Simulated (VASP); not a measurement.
Set up this calculation in VASP 6.6.1, as the native input.

| Quantity | Value |
| --- | --- |
| Task | single point |
| Functional | PBE |
| Potentials or basis | VASP PAW PBE potentials, release 64 (Sc_sv, Ga_d, S) |
| Cutoff | 520 eV |
| k mesh | 12 × 12 × 8 |
| Occupations | gaussian, width 0.1 eV |
| Spin | no spin polarisation |
| Dipole correction | no |
| Further INCAR settings | ALGO = Normal; EDIFF = 1e-06; NBANDS = 28 |

The structure of Sc2GaS lies in POSCAR:

```
Sc2GaS
1.0
    3.5811079741      0.0000000000      0.0000000000
    0.0000000000      3.5811079741      0.0000000000
    0.0000000000      0.0000000000      7.6996623939
Sc Ga S
2 1 1
Direct
    0.5000000000      0.0000000000      0.2270761351
    0.0000000000      0.5000000000      0.7729238649
    0.0000000000      0.0000000000      0.5000000000
    0.5000000000      0.5000000000      0.0000000000
```

The cell was generated, and may not be a known phase.

These files were run (other wordings do the same):

INCAR

```
PREC = Accurate
ENCUT = 520
EDIFF = 1E-6
ISMEAR = 0
SIGMA = 0.1
LREAL = F
LASPH = T
NELM = 80
ALGO = Normal
ISIF = 2
LWAVE = F
LCHARG = F
GGA = PE
NBANDS = 28
```

KPOINTS

```
Automatic mesh
0
Gamma
  12 12 8
```

Potentials or basis: VASP PAW PBE potentials, release 64 (Sc_sv, Ga_d, S).

Command:

```console
$ cat potpaw_PBE.64/Sc_sv/POTCAR potpaw_PBE.64/Ga_d/POTCAR potpaw_PBE.64/S/POTCAR > POTCAR
$ mpirun -np 1 vasp_std > vasp.out
```

Results of the run:

```
Pressure               : 0.1 GPa
Largest force          : 0.020 eV/Å
Band gap on the k mesh : zero (an odd number of electrons rules out a gap without spin polarisation)
```

Run time: 3.4 min on 1 thread of AMD EPYC 9R45 96-Core Processor (Zen 5), with other jobs on the host, peak memory 0.45 GiB.
